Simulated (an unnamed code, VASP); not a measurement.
# One calculation of SiGe, two programs

Contents of INCAR:

```
PREC = Accurate
ENCUT = 410
EDIFF = 1E-6
ISMEAR = 0
SIGMA = 0.1
LREAL = F
LASPH = T
NELM = 120
ALGO = Normal
ISIF = 2
LWAVE = F
LCHARG = F
LDIPOL = T
IDIPOL = 3
DIPOL = 0.5 0.5 0.374
GGA = PE
IVDW = 12
NBANDS = 26
GGA_COMPAT = F
NELMDL = -8
```

Contents of KPOINTS:

```
Automatic mesh
0
Gamma
  9 9 1
```

POSCAR

```
SiGe
1.0
    3.9206517267      0.0000000000      0.0000000000
   -1.9603258633      3.3953839947      0.0000000000
    0.0000000000      0.0000000000     18.6760188438
Si Ge
2 2
Direct
    0.3333333333      0.6666666667      0.2724354406
    0.0000000000      1.0000000000      0.5073896596
    0.6666666667      0.3333333333      0.2409507100
    0.3333333333      0.6666666667      0.4759049290
```

Input for the unnamed code:

```yaml
crystal:
  lattice:
    - [3.9206517267, 0.0, 0.0]
    - [-1.9603258633, 3.3953839947, 0.0]
    - [0.0, 0.0, 18.6760188438]
  atoms:
    - { symbol: Si, position: [0.3333333333, 0.6666666667, 0.2724354406] }
    - { symbol: Ge, position: [0.6666666667, 0.3333333333, 0.24095071] }
    - { symbol: Si, position: [0.0, 1.0, 0.5073896596] }
    - { symbol: Ge, position: [0.3333333333, 0.6666666667, 0.475904929] }
basis:
  ecutwfc: 420
kpoints:
  mp_grid: { grid: [9, 9, 1] }
hamiltonian:
  xc: pbe
  pseudopotentials: { kind: paw, paw: { folder: soft_1 } }
  dispersion: d3bj
scf:
  occupations: { method: gaussian, width: 0.1 }
output:
  forces: true
  eigenvalues: true
efield:
  axis: 3
  dipole_correction: true
  ramp_width: 0.04
```

Alike in both runs: task single point; functional PBE; dispersion D3(BJ); k mesh 9 × 9 × 1; occupations gaussian, width 0.1 eV; no spin polarisation.

```csv
,VASP,unnamed code
version,VASP 6.6.1,unnamed code
potentials or method,"VASP PAW PBE potentials, release 64 (Si, Ge_d), cutoff 410 eV","scalar-relativistic, plane waves, PAW"
valence electrons in the cell,36,36
```

|  | VASP | unnamed code | unnamed code less VASP |
| --- | --- | --- | --- |
| gap on the k mesh at the Fermi level (eV) | 0.02 | 0.02 | 0.000 |
| least direct gap on the mesh (eV) | 0.02 | 0.02 | 0.000 |
| rms of the force components (eV/Å) | 0.122 | 0.125 | +0.0030 |

Time and hardware:

|  | unnamed code | VASP |
| --- | --- | --- |
| wall time | 5.7 s | not given |
| run on | 1 thread | 1 core |
| processor | Arm Neoverse V2 | Intel Xeon 6975P-C (Granite Rapids) |
| launch command | `dft run input.yaml --threads 1 --pin off --max-ram 3072MiB --backend cpu --events-out ev --progress --plain --runs-dir out` | `mpirun -np 1 vasp_std > vasp.out` |

Each time is that of a single run on a host shared with other jobs, which can slow it. A time includes anything else that the run computed. The unnamed code was a development build.
